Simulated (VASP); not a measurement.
## RuWO4: single point with r2SCAN

Crystal: RuWO4.

```
O W Ru
1.0
     4.74619    0.00000    0.00000
     0.00000    5.78034    0.00000
     0.00000    0.00000    5.03250
O W Ru
8 2 2
Direct
  0.25400 0.37570 0.39390
  0.74600 0.37570 0.10610
  0.74600 0.62430 0.60610
  0.25400 0.62430 0.89390
  0.21760 0.10800 0.93210
  0.78240 0.10800 0.56790
  0.78240 0.89200 0.06790
  0.21760 0.89200 0.43210
  0.00000 0.17730 0.25000
  0.00000 0.82270 0.75000
  0.50000 0.67120 0.25000
  0.50000 0.32880 0.75000
```

| Quantity | Value |
| --- | --- |
| Program | VASP 6.6.1 |
| Task | single point |
| Functional | r2SCAN |
| Potentials or basis | VASP PAW PBE potentials, release 64 (O, W_sv, Ru_pv) |
| Cutoff | 520 eV |
| k mesh | 5 × 4 × 5 |
| Occupations | fermi-dirac, width 0.1 eV |
| Spin | no spin polarisation |
| Dipole correction | no |
| Further INCAR settings | ALGO = Normal; EDIFF = 1e-07; NBANDS = 64 |

| Property | Result |
| --- | --- |
| Pressure | -5.9 GPa |
| Largest force | 2.281 eV/Å |
| Band gap on the k mesh | 0.20 eV (least direct gap 0.37 eV) |

Forces on the atoms (eV/Å):
```
O    0.809  0.696  0.635
O   -0.809  0.696 -0.635
O   -0.809 -0.696 -0.635
O    0.809 -0.696  0.635
O   -0.314 -0.437 -0.191
O    0.314 -0.437  0.191
O    0.314  0.437  0.191
O   -0.314  0.437 -0.191
W    0.000 -1.118  0.000
W    0.000  1.118  0.000
Ru   0.000 -2.281  0.000
Ru   0.000  2.281  0.000
```

Stress tensor (GPa, compression positive):
```
-6.16  0.00  0.81
 0.00 -5.08  0.00
 0.81  0.00 -6.44
```

Levels at points of the mesh, in eV from the valence-band top:
| k point | band 49 | band 50 | band 51 | band 52 | band 53 | band 54 | band 55 | band 56 |
| --- | --- | --- | --- | --- | --- | --- | --- | --- |
| (0.00, 0.00, 0.00) | -0.85 | -0.61 | -0.49 | -0.17 | 0.20 | 0.63 | 1.32 | 1.46 |
| (0.00, 0.50, 0.00) | -0.79 | -0.49 | -0.17 | -0.11 | 0.74 | 0.97 | 1.04 | 1.33 |

Run time: 28 min on 1 thread of Intel Xeon 8259CL, with other jobs on the host, peak memory 0.46 GiB.

Caveat: the cell stands under tension; the PAW data sets were made with another functional, which shifts forces and pressure a little; spin-orbit coupling is left out, which moves the levels of the heavy elements. A k mesh can miss the band edges.
